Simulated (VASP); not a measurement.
BN:

```
B N
1.0
     0.00000    1.80483    1.80483
     1.80483    0.00000    1.80483
     1.80483    1.80483    0.00000
B N
1 1
Direct
  0.00000 0.00000 0.00000
  0.25000 0.25000 0.25000
```

Base run:

```yaml
Program: VASP 6.6.1
Functional: HSE06
Potentials_or_basis: VASP PAW PBE potentials, release 64 (B, N)
Cutoff: 520 eV
k_mesh: 8 × 8 × 8
Occupations: gaussian, width 0.01 eV
Spin: no spin polarisation
```

Its results: band gap on the k mesh 5.78 eV (least direct gap 10.57 eV); pressure -3.9 GPa.

The run is repeated on the same cell with these changes: functional from HSE06 to PBE; cutoff from 520 eV to 600 eV; k mesh from 8 × 8 × 8 to 10 × 10 × 10. What comes out?

Band gap on the k mesh 4.46 eV (least direct gap 8.84 eV); pressure 4.7 GPa.

Several settings changed at once.

Caveats: the cell stands under tension (at least some runs); the PAW data sets were made with another functional, which shifts forces and pressure a little (at least some runs); the cell stands under pressure (at least some runs).

A k mesh can miss the band edges.

Wall times with 2 atoms in the input: PBE single point, 5.6 s; HSE06 single point, 14 min. They ran on one MPI rank of Intel Xeon 8481C. Launch command: `mpirun -np 1 vasp_std > vasp.out`. This isn't a like-for-like benchmark. The hosts were shared with other jobs.
